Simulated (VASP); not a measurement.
A run of VASP 6.6.1 is set up as follows.

INCAR

```
SYSTEM = Cu
  PREC = Accurate
  ENCUT = 520
  EDIFF = 1E-6
  ISMEAR = -1
  SIGMA = 0.1
  LREAL = .FALSE.
  LASPH = .TRUE.
  NELM = 200
  ALGO = Normal
  ISIF = 2
  LWAVE = .FALSE.
  LCHARG = .TRUE.
  LMAXMIX = 4
  LDAU = .TRUE.
  LDAUTYPE = 2
  LDAUL = 2
  LDAUU = 3
  LDAUJ = 0
  LDAUPRINT = 1
  GGA = PE
  LELF = .TRUE.
  LVHAR = .TRUE.
  NBANDS = 30
  GGA_COMPAT = .FALSE.
  NELMDL = -8
```

File KPOINTS:

```
Automatic mesh
0
G
  8 8 1
  0 0 0
```

The input POSCAR:

```
Cu
1.0
    2.5667980000      0.0000000000      0.0000000000
   -1.2833990000      2.2229120000      0.0000000000
    0.0000000000      0.0000000000     19.2873440000
Cu
4
Direct
    0.0000000000      0.0000000000      0.3388800000
    0.3333330000      0.6666670000      0.4451400000
    0.6666670000      0.3333330000      0.5546460000
    0.0000000000      0.0000000000      0.6631080000
```

Potentials or basis: VASP PAW PBE potentials, release 64 (Cu).

Launch:

```sh
$ cat potpaw_PBE.64/Cu/POTCAR > POTCAR
$ mpirun -np 1 vasp_std > vasp.out
```

Question: Estimate the largest force.

Answer: 0.296 eV/Å.

Question: Predict the band gap on the k mesh.

Answer: Zero (bands 22 and 23 overlap by 4.82 eV).

Forces in eV/Å, atoms in the order of the input:
```
Cu   0.000  0.000 -0.072
Cu   0.000  0.000  0.296
Cu   0.000  0.000 -0.165
Cu   0.000  0.000 -0.059
```

Caveat: there is no dipole correction, which matters where the two faces differ; U without spin polarisation on a metal has little footing; the U is typed as a test and isn't derived for this compound.

The PBE+U single point behind this (4 atoms in its input) took 90 s on one MPI rank of Intel Xeon 8481C. The host was shared, so the time is rough.
